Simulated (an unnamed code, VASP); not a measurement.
Ir in VASP and in the unnamed code

File INCAR:

```
PREC = Accurate
ENCUT = 520
EDIFF = 1E-6
ISMEAR = 0
SIGMA = 0.15
LREAL = False
LASPH = True
NELM = 60
ALGO = Normal
ISIF = 2
LWAVE = False
LCHARG = False
GGA = PS
NBANDS = 10
```

File KPOINTS:

```
Automatic mesh
0
Gamma
  22 22 22
```

The input POSCAR:

```
Ir
1.0
    0.0000000000      1.9772910000      1.9772910000
    1.9772910000      0.0000000000      1.9772910000
    1.9772910000      1.9772910000      0.0000000000
Ir
1
Direct
    0.0000000000      0.0000000000      0.0000000000
```

Input for the unnamed code:

```yaml
crystal:
  lattice:
    - [0.0, 1.977291, 1.977291]
    - [1.977291, 0.0, 1.977291]
    - [1.977291, 1.977291, 0.0]
  atoms:
    - { symbol: Ir, position: [0.0, 0.0, 0.0] }
basis:
  ecutwfc: 420
kpoints:
  mp_grid: { grid: [22, 22, 22] }
hamiltonian:
  xc: pbesol
scf:
  occupations: { method: gaussian, width: 0.15 }
output:
  forces: true
  stress: true
  eigenvalues: true
```

Change from the starting cell: strain +0.030 along x and y, +0.030 along z, atoms carried along.

Alike in both runs: task single point; functional PBEsol; k mesh 22 × 22 × 22; occupations gaussian, width 0.15 eV; no spin polarisation.

|  | VASP | unnamed code |
| --- | --- | --- |
| version | VASP 6.6.1 | unnamed code |
| potentials or method | VASP PAW PBE potentials, release 64 (Ir) | scalar-relativistic, plane waves, PAW |
| plane-wave cutoff (eV) | 520 | 420 |
| valence electrons in the cell | 9 | 17 |

```tsv
	VASP	unnamed code	unnamed code less VASP
gap on the k mesh at the Fermi level (eV)	none	none	-
pressure (GPa)	-28.5	-28.9	-0.47
```

VASP's potentials were made for PBE, not for PBEsol. A gap of «none» marks a metal or a gap that the smearing closes. Both programs put the cell under strong tension, so it lies far from rest at this level. VASP's potentials hold 9 valence electrons a cell and the unnamed code's 17, so a difference there can come from the potentials and not from the codes.

Neither program's run includes spin-orbit coupling.

How long it took:

- unnamed code: 3.7 s of wall time on 1 thread of an Intel Xeon Platinum 8259CL (Skylake/Cascade Lake), started by `dft run input.yaml --threads 1 --pin off --max-ram 2560MiB --backend cpu --events-out ev --progress --plain --runs-dir out`.

Each run was timed once on a host shared with other jobs, which can slow it. A run may also have computed things that aren't shown. The unnamed code was a development build. These times show the scale of the cost.
